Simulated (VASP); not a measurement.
# NbH2 (Fm-3m) in VASP: further runs, part 2 of 2

VASP 6.6.1.

## 3. Relaxation of cell and atoms, PBEsol, target pressure 4 GPa, at which the enthalpy is minimised

This run uses another cell than the first one, of 7.69 Å³/atom.

Contents of INCAR:

```
SYSTEM = NbH2
ALGO = Normal ; EDIFF = 1E-6
EDIFFG = -0.002 ; ENCUT = 600
GGA = PS ; IBRION = 2
ISIF = 3 ; ISMEAR = -1
LASPH = .TRUE. ; LCHARG = .FALSE.
LREAL = .FALSE. ; LWAVE = .FALSE.
NELM = 100 ; NSW = 100
PREC = Accurate ; PSTRESS = 40.0
SIGMA = 0.05
```

Contents of KPOINTS:

```
k-points
0
G
  16 16 16
  0 0 0
```

Contents of POSCAR:

```
NbH2
1.0
    0.0000000000      2.2590399897      2.2590399897
    2.2590399897      0.0000000000      2.2590399897
    2.2590399897      2.2590399897      0.0000000000
Nb H
1 2
Direct
    0.0000000000      0.0000000000      0.0000000000
    0.2500000000      0.2500000000      0.2500000000
    0.7500000000      0.7500000000      0.7500000000
```

Potentials or basis: VASP PAW PBE potentials, release 64 (Nb_sv, H).

On the command line:

```
> cat potpaw_PBE.64/Nb_sv/POTCAR potpaw_PBE.64/H/POTCAR > POTCAR
> mpirun -np 1 vasp_std > vasp.out
```

OUTCAR:

```text
SYSTEM = NbH2
   EDIFF = 1E-6
   EDIFFG = -0.002
   ENCUT = 600
   GGA = PS
   IBRION = 2
   ISIF = 3
   ISMEAR = -1
   LASPH = .TRUE.
   LREAL = .FALSE.
   NELM = 100
   NSW = 100
   PREC = Accurate
   PSTRESS = 40.0

 ion  position               nearest neighbor table
   1  0.000  0.000  0.000-   2 1.96   3 1.96   3 1.96   3 1.96   3 1.96   2 1.96   2 1.96   2 1.96

   2  0.250  0.250  0.250-   1 1.96   1 1.96   1 1.96   1 1.96
   3  0.750  0.750  0.750-   1 1.96   1 1.96   1 1.96   1 1.96

  LATTYP: Found a face centered cubic cell.
 ALAT       =     4.5180799794

  Lattice vectors:

 A1 = (   0.0000000000,   2.2590399897,   2.2590399897)
 A2 = (   2.2590399897,   0.0000000000,   2.2590399897)
 A3 = (   2.2590399897,   2.2590399897,   0.0000000000)

Analysis of symmetry for initial positions (statically):
=====================================================================
 Subroutine PRICEL returns:
 Original cell was already a primitive cell.

 Routine SETGRP: Setting up the symmetry group for a
 face centered cubic supercell.

 Subroutine GETGRP returns: Found 48 space group operations
 (whereof 48 operations were pure point group operations)
 out of a pool of 48 trial point group operations.

The static configuration has the point symmetry O_h .

Analysis of symmetry for dynamics (positions and initial velocities):
=====================================================================
 Subroutine PRICEL returns:
 Original cell was already a primitive cell.

 Routine SETGRP: Setting up the symmetry group for a
 face centered cubic supercell.

 Subroutine GETGRP returns: Found 48 space group operations
 (whereof 48 operations were pure point group operations)
 out of a pool of 48 trial point group operations.

The dynamic configuration has the point symmetry O_h .

 Subroutine INISYM returns: Found 48 space group operations
 (whereof 48 operations are pure point group operations),
 and found     1 'primitive' translations

----------------------------------------------------------------------------------------

                                     Primitive cell

  volume of cell :      23.0569

  direct lattice vectors                    reciprocal lattice vectors
     0.000000000  2.259039990  2.259039990    -0.221332957  0.221332957  0.221332957
     2.259039990  0.000000000  2.259039990     0.221332957 -0.221332957  0.221332957
     2.259039990  2.259039990  0.000000000     0.221332957  0.221332957 -0.221332957

  length of vectors
     3.194764991  3.194764991  3.194764991     0.383359926  0.383359926  0.383359926

  position of ions in fractional coordinates (direct lattice)
     0.000000000  0.000000000  0.000000000
     0.250000000  0.250000000  0.250000000
     0.750000000  0.750000000  0.750000000

  ion indices of the primitive-cell ions
   primitive index   ion index
                 1           1
                 2           2
                 3           3

----------------------------------------------------------------------------------------

 KPOINTS: k-points

Automatic generation of k-mesh.
 Grid dimensions read from file:
 generate k-points for:   16   16   16

[... 46 lines left out ...]
   number of dos      NEDOS =    301   number of ions     NIONS =      3
   total plane-waves  NPLWV =  21952
   dimension x,y,z NGX =    28 NGY =   28 NGZ =   28
   dimension x,y,z NGXF=    56 NGYF=   56 NGZF=   56
   ions per type =               1   2
   NGX,Y,Z   is equivalent  to a cutoff of  14.57, 14.57, 14.57 a.u.
   NGXF,Y,Z  is equivalent  to a cutoff of  29.14, 29.14, 29.14 a.u.
 SYSTEM =  NbH2
   PREC   = accura    normal or accurate (medium, high low for compatibility)
   ISTART =      0    job   : 0-new  1-cont  2-samecut
   ICHARG =      2    charge: 1-file 2-atom 10-const
   ISPIN  =      1    spin polarized calculation?
   LNONCOLLINEAR =      F non collinear calculations
   LSORBIT =      F    spin-orbit coupling
   LASPH  =      T    aspherical Exc in radial PAW
   ENCUT  =  600.0 eV  44.10 Ry    6.64 a.u.   6.38  6.38  6.38*2*pi/ulx,y,z
   NELM   =    100;   NELMIN=  2; NELMDL= -5     # of ELM steps
   EDIFF  = 0.1E-05   stopping-criterion for ELM
   LREAL  =      F    real-space projection
   EDIFFG = -.2E-02   stopping-criterion for IOM
   NSW    =    100    number of steps for IOM
   IBRION =      2    ionic relax: 0-MD 1-quasi-New 2-CG
   NFREE  =      1    steps in history (QN), initial steepest desc. (CG)
   ISIF   =      3    stress and relaxation
   ISYM   =      2    0-nonsym 1-usesym 2-fastsym
   POTIM  = 0.5000    time-step for ionic-motion
   TEBEG  =    0.0;   TEEND  =   0.0 temperature during run
   PSTRESS=   40.0 pullay stress
   NELECT =      15.0000    total number of electrons
   NUPDOWN=      -1.0000    fix difference up-down
   EMIN   =  10.00;   EMAX   =-10.00  energy-range for DOS
   EFERMI =   0.00;   METHOD = LEGACY
   ISMEAR =    -1;   SIGMA  =   0.05  broadening in eV -4-tet -1-fermi 0-gaus
   EFERMI_NEDOS =   21; number of points for ismear=-14 and -15
   IALGO  =     38    algorithm
   IMIX   =      4    mixing-type and parameters
     AMIX     =   0.40;   BMIX     =  1.00
     AMIX_MAG =   1.60;   BMIX_MAG =  1.00
  volume/ion in A,a.u.               =       7.69        51.87
  Fermi-wavevector in a.u.,A,eV,Ry     =   1.418528  2.680630 27.377949  2.012222
  Thomas-Fermi vector in A             =   2.539644
   LORBIT       =      0    0 simple, 1 ext, 2 COOP (PROOUT), +10 PAW based schemes
   GGA     = PS    functional components
   LHFCALC =     F    Hartree Fock is set to
   AEXX    =    0.0000 exact exchange contribution
   IVDW    =     0    specifies the selected vdW correction
   LEPSILON=     F    determine dielectric tensor
   LRPA    =     F    only Hartree local field effects (RPA)
 conjugate gradient relaxation of ions
 non-spin polarized calculation
  energy-cutoff  :      600.00
  volume of cell :       23.06
 maximum number of plane-waves:       785
 NGX is ok and might be reduce to    28

--------------------------------------- Ionic step        1  -------------------------------------------

 number of electron      15.0000000 magnetization

 Free energy of the ion-electron system (eV)
  ---------------------------------------------------
  ext. energy  EPLUGINS =         0.00000000
  ---------------------------------------------------
  free energy    TOTEN  =       -18.50678694 eV

  energy without entropy =      -18.49931501  energy(sigma->0) =      -18.50305098

------------------------ aborting loop because EDIFF is reached ----------------------------------------

  FORCE on cell =-STRESS in cart. coord.  units (eV):
  Direction    XX          YY          ZZ          XY          YZ          ZX
  --------------------------------------------------------------------------------------
  -------------------------------------------------------------------------------------
  Total       -0.0517723     -0.0517723     -0.0517723      0.0000000      0.0000000     -0.0000000
  in kB       -3.5975458     -3.5975458     -3.5975458      0.0000000      0.0000000     -0.0000000
  external PRESSURE =     -43.5975458 kB  Pullay stress =      40.0000000 kB
[... 65 lines left out ...]
--------------------------------------- Ionic step        3  -------------------------------------------

 number of electron      15.0000001 magnetization

 Free energy of the ion-electron system (eV)
  ---------------------------------------------------
  ext. energy  EPLUGINS =         0.00000000
  ---------------------------------------------------
  free energy    TOTEN  =       -18.50125845 eV

  energy without entropy =      -18.49403989  energy(sigma->0) =      -18.49764917

 E-fermi :  10.5076     XC(G=0): -12.4171

 val. band max:       10.4923019998   @ k =  -0.2500   0.2500   0.0625
 cond. band min:      10.5162839586   @ k =   0.2500   0.1875   0.0625
 fundamental gap:      0.0239819589
 Fermi energy:        10.5076236831

 k-point     1 :       0.0000    0.0000    0.0000
  band No.  band energies     occupation
      1     -44.7574      2.00000
      2     -20.5093      2.00000
      3     -20.5093      2.00000
      4     -20.5093      2.00000
      5      -0.4676      2.00000
      6       9.0464      2.00000
      7       9.0464      2.00000
      8       9.0464      2.00000
      9       9.3523      2.00000
     10      11.8595      0.00000
     11      11.8595      0.00000
[... 309 lines left out ...]
 k-point    24 :      -0.0625    0.0625    0.0000
  band No.  band energies     occupation
      1     -44.7468      2.00000
      2     -20.5900      2.00000
      3     -20.5309      2.00000
      4     -20.5147      2.00000
      5      -0.1662      2.00000
      6       7.1731      2.00000
      7       9.1919      2.00000
      8       9.2176      2.00000
      9      11.5839      0.00000
     10      11.6073      0.00000
     11      11.8527      0.00000

 [... further k-points ...]
[... 5 lines left out ...]
  --------------------------------------------------------------------------------------
  -------------------------------------------------------------------------------------
  Total        0.5651419      0.5651419      0.5651419     -0.0000000      0.0000000      0.0000000
  in kB       40.1358448     40.1358448     40.1358448     -0.0000000      0.0000000      0.0000000
  external PRESSURE =       0.1358448 kB  Pullay stress =      40.0000000 kB
[... 22 lines left out ...]
  energy  without entropy=      -18.4940398878  energy(sigma->0) =      -18.49764917

  enthalpy is  TOTEN    =       -17.9380293108 eV   P V=        0.5632291381

 reached required accuracy - stopping structural energy minimisation
```

OSZICAR:

```text
N       E                     dE             d eps       ncg     rms          rms(c)
DAV:   1     0.143192443609E+03    0.14319E+03   -0.89293E+03  3190   0.150E+03
DAV:   2    -0.122879222751E+02   -0.15548E+03   -0.14936E+03  3481   0.499E+02
[... 23 lines left out ...]
DAV:   1    -0.185114995340E+02   -0.16177E-01   -0.31980E-01  3549   0.933E+00    0.796E-01
DAV:   2    -0.185022202731E+02    0.92793E-02   -0.29508E-02  4814   0.266E+00    0.252E-01
DAV:   3    -0.185009710686E+02    0.12492E-02   -0.88625E-03  5317   0.110E+00    0.141E-01
DAV:   4    -0.185011118542E+02   -0.14079E-03   -0.38349E-04  4383   0.241E-01    0.632E-02
DAV:   5    -0.185012427271E+02   -0.13087E-03   -0.35230E-04  5115   0.146E-01    0.366E-02
DAV:   6    -0.185012589946E+02   -0.16267E-04   -0.24961E-05  5231   0.695E-02    0.708E-03
DAV:   7    -0.185012584488E+02    0.54576E-06   -0.39883E-06  3782   0.186E-02
   3 F= -.17938029E+02 E0= -.17934420E+02  d E =-.688263E-02
```

Wall time 93 s (1 thread of Intel Xeon 8481C, shared host); peak memory 0.2 GiB.

Results:

```
Free energy                                                : -18.5013 eV
Relaxed volume                                             : 7.52 Å³/atom
Relaxed cell                                               : a = 3.172 Å, b = 3.172 Å, c = 3.172 Å, α = 60.00°, β = 60.00°, γ = 60.00°
Space group after relaxing (to 0.1 Å)                      : Fm-3m (No. 225)
Energy change on relaxing (the run minimises the enthalpy) : +1.8 meV/atom
Ionic steps                                                : 3
Pressure after relaxing                                    : 4.0 GPa
Band gap on the k mesh                                     : zero (an odd number of electrons rules out a gap without spin polarisation)
```

The path:
| step | energy change (eV) | largest force (eV/Å) | pressure (GPa) | volume (Å³) |
| --- | --- | --- | --- | --- |
| 1 | 0.0000 | 0.0000 | -0.36 | 23.06 |
| 2 | 0.0115 | 0.0000 | 5.84 | 22.37 |
| 3 | 0.0055 | 0.0000 | 4.01 | 22.56 |

Final structure:
```yaml
crystal:
  lattice:
    - [0.00000, 2.24269, 2.24269]
    - [2.24269, 0.00000, 2.24269]
    - [2.24269, 2.24269, 0.00000]
  atoms:
    - { symbol: Nb, position: [0.00000, 0.00000, 0.00000] }
    - { symbol: H, position: [0.25000, 0.25000, 0.25000] }
    - { symbol: H, position: [0.75000, 0.75000, 0.75000] }
```

Caveat: the cell is relaxed towards a set pressure, so the run minimises the enthalpy, not the energy; the PAW data sets were made with another functional, which shifts forces and pressure a little; an odd number of electrons without spin polarisation forces a metal; a magnetic or distorted state may lie lower.

## 4. Single point, PBEsol

This run uses another cell than the first one, of 7.18 Å³/atom.

Contents of INCAR:

```
  PREC = Accurate
  ENCUT = 520
  EDIFF = 1E-6
  ISMEAR = -1
  SIGMA = 0.05
  LREAL = F
  LASPH = T
  NELM = 60
  ALGO = Normal
  ISIF = 2
  LWAVE = F
  LCHARG = F
  GGA = PS
  NBANDS = 14
```

Contents of KPOINTS:

```
regular mesh
0
Gamma
  16 16 16
```

Contents of POSCAR:

```
NbH2
1.0
    0.0000000000      2.2084677270      2.2084677270
    2.2084677270      0.0000000000      2.2084677270
    2.2084677270      2.2084677270      0.0000000000
Nb H
1 2
Direct
    0.0000000000      0.0000000000      0.0000000000
    0.2500000000      0.2500000000      0.2500000000
    0.7500000000      0.7500000000      0.7500000000
```

On the command line:

```
> cat potpaw_PBE.64/Nb_sv/POTCAR potpaw_PBE.64/H/POTCAR > POTCAR
> mpirun -np 1 vasp_std > vasp.out
```

Run time: 40 s. Hardware: 1 thread of Intel Xeon 8481C, shared host; peak memory 0.17 GiB.

It converged, with:

```yaml
Free_energy: -18.4411 eV
Pressure: 14.4 GPa
Band_gap_on_the_k_mesh: zero (an odd number of electrons rules out a gap without spin polarisation)
```

Levels at points of the mesh, in eV from the Fermi level:
```tsv
k point	band 4	band 5	band 6	band 7	band 8	band 9	band 10	band 11	band 12	band 13
(0.00, 0.00, 0.00)	-30.92	-11.22	-1.54	-1.54	-1.54	-1.23	1.44	1.44	12.88	13.72
(0.50, 0.00, 0.00)	-31.04	-8.97	-4.91	-1.40	-1.40	3.04	3.04	5.09	7.06	13.00
(0.50, 0.50, 0.00)	-31.24	-8.17	-4.94	-4.88	3.24	3.32	3.32	7.61	7.61	9.58
```

Caveat: the cell stands under pressure; the PAW data sets were made with another functional, which shifts forces and pressure a little; an odd number of electrons without spin polarisation forces a metal; a magnetic or distorted state may lie lower.

## 5. Single point, PBEsol

This run uses another cell than the first one, of 7.69 Å³/atom.

Contents of INCAR:

```
PREC = Accurate
ENCUT = 520
EDIFF = 1E-7
ISMEAR = -1
SIGMA = 0.05
LREAL = False
LASPH = True
NELM = 80
ALGO = Normal
ISIF = 2
LWAVE = False
LCHARG = False
GGA = PS
NBANDS = 14
```

Contents of KPOINTS:

```
Automatic mesh
0
Gamma
  16 16 16
```

Contents of POSCAR:

```
NbH2
1.0
    0.0000000000      2.2590399897      2.2590399897
    2.2590399897      0.0000000000      2.2590399897
    2.2590399897      2.2590399897      0.0000000000
Nb H
1 2
Direct
    0.0000000000      0.0000000000      0.0000000000
    0.2500000000      0.2500000000      0.2500000000
    0.7500000000      0.7500000000      0.7500000000
```

On the command line:

```
> cat potpaw_PBE.64/Nb_sv/POTCAR potpaw_PBE.64/H/POTCAR > POTCAR
> mpirun -np 1 vasp_std > vasp.out
```

It used 32 s of CPU time on 1 thread of Intel(R) Xeon(R) Processor (Emerald Rapids), with other jobs on the host.

It converged, with:

* Free energy: -18.5057 eV
* Pressure: -0.5 GPa
* Band gap on the k mesh: zero (an odd number of electrons rules out a gap without spin polarisation)

Levels at points of the mesh, in eV from the Fermi level:
| k point | band 4 | band 5 | band 6 | band 7 | band 8 | band 9 | band 10 | band 11 | band 12 | band 13 |
| --- | --- | --- | --- | --- | --- | --- | --- | --- | --- | --- |
| (0.00, 0.00, 0.00) | -31.06 | -10.86 | -1.42 | -1.42 | -1.42 | -1.12 | 1.31 | 1.31 | 12.46 | 13.43 |
| (0.50, 0.00, 0.00) | -31.16 | -8.55 | -4.93 | -1.27 | -1.27 | 2.75 | 2.75 | 5.09 | 6.37 | 12.49 |
| (0.50, 0.50, 0.00) | -31.31 | -7.70 | -4.99 | -4.52 | 2.93 | 3.00 | 3.00 | 7.22 | 7.22 | 8.70 |

Caveat: the PAW data sets were made with another functional, which shifts forces and pressure a little; an odd number of electrons without spin polarisation forces a metal; a magnetic or distorted state may lie lower.

## 6. Single point, PBEsol

This run uses another cell than the first one, of 7.18 Å³/atom.

Contents of INCAR:

```
  PREC = Accurate
  ENCUT = 520
  EDIFF = 1E-6
  ISMEAR = -1
  SIGMA = 0.05
  LREAL = F
  LASPH = T
  NELM = 60
  ALGO = Normal
  ISIF = 2
  LWAVE = F
  LCHARG = F
  GGA = PS
  NBANDS = 14
```

Contents of KPOINTS:

```
regular mesh
0
Gamma
  16 16 16
```

Contents of POSCAR:

```
NbH2
1.0
    0.0000000000      2.2084677270      2.2084677270
    2.2084677270      0.0000000000      2.2084677270
    2.2084677270      2.2084677270      0.0000000000
Nb H
1 2
Direct
    0.0000000000      0.0000000000      0.0000000000
    0.2500000000      0.2500000000      0.2500000000
    0.7500000000      0.7500000000      0.7500000000
```

Potentials or basis: VASP PAW PBE potentials, release 64 (Nb_sv, H).

On the command line:

```
> cat potpaw_PBE.64/Nb_sv/POTCAR potpaw_PBE.64/H/POTCAR > POTCAR
> mpirun -np 1 vasp_std > vasp.out
```

Run time: 52 s. Hardware: 1 thread of Oxide Virtual Turin-like, shared host; peak memory 0.14 GiB.

It converged, with:

| Quantity | Value |
| --- | --- |
| Free energy | -18.4411 eV |
| Pressure | 14.4 GPa |
| Band gap on the k mesh | zero (an odd number of electrons rules out a gap without spin polarisation) |

Levels at points of the mesh, in eV from the Fermi level:
| k point | band 4 | band 5 | band 6 | band 7 | band 8 | band 9 | band 10 | band 11 | band 12 | band 13 |
| --- | --- | --- | --- | --- | --- | --- | --- | --- | --- | --- |
| (0.00, 0.00, 0.00) | -30.92 | -11.22 | -1.54 | -1.54 | -1.54 | -1.23 | 1.44 | 1.44 | 12.88 | 13.72 |
| (0.50, 0.00, 0.00) | -31.04 | -8.97 | -4.91 | -1.40 | -1.40 | 3.04 | 3.04 | 5.09 | 7.06 | 13.00 |
| (0.50, 0.50, 0.00) | -31.24 | -8.17 | -4.94 | -4.88 | 3.24 | 3.32 | 3.32 | 7.61 | 7.61 | 9.58 |

Caveat: the cell stands under pressure; the PAW data sets were made with another functional, which shifts forces and pressure a little; an odd number of electrons without spin polarisation forces a metal; a magnetic or distorted state may lie lower.

## 7. Overview

```tsv
task	cell	cutoff (eV)	gap on the mesh (eV)	pressure (GPa)
single point	a = 3.159 Å, angles 60.0°, 3 atoms	520	none	6.5
relaxation of cell and atoms	relaxed to 4 GPa from a = 3.195 Å, angles 60.0°, 3 atoms	600	none	4.0
single point	a = 3.123 Å, angles 60.0°, 3 atoms	520	none	14.4
single point	a = 3.195 Å, angles 60.0°, 3 atoms	520	none	-0.5
```

Alike in all rows: level PBEsol; potentials or basis VASP PAW PBE potentials, release 64 (Nb_sv, H); no spin polarisation; k mesh 16 × 16 × 16; smearing fermi-dirac 0.05 eV.

Caveats: the PAW data sets were made with another functional, which shifts forces and pressure a little; an odd number of electrons without spin polarisation forces a metal; a magnetic or distorted state may lie lower; the cell stands under pressure (at least some runs); the cell is relaxed towards a set pressure, so the run minimises the enthalpy, not the energy (at least some runs).

Absolute energies hang on the potentials; compare differences alone.

The gap in the log of VASP goes by the Fermi energy; the results here count the filled bands.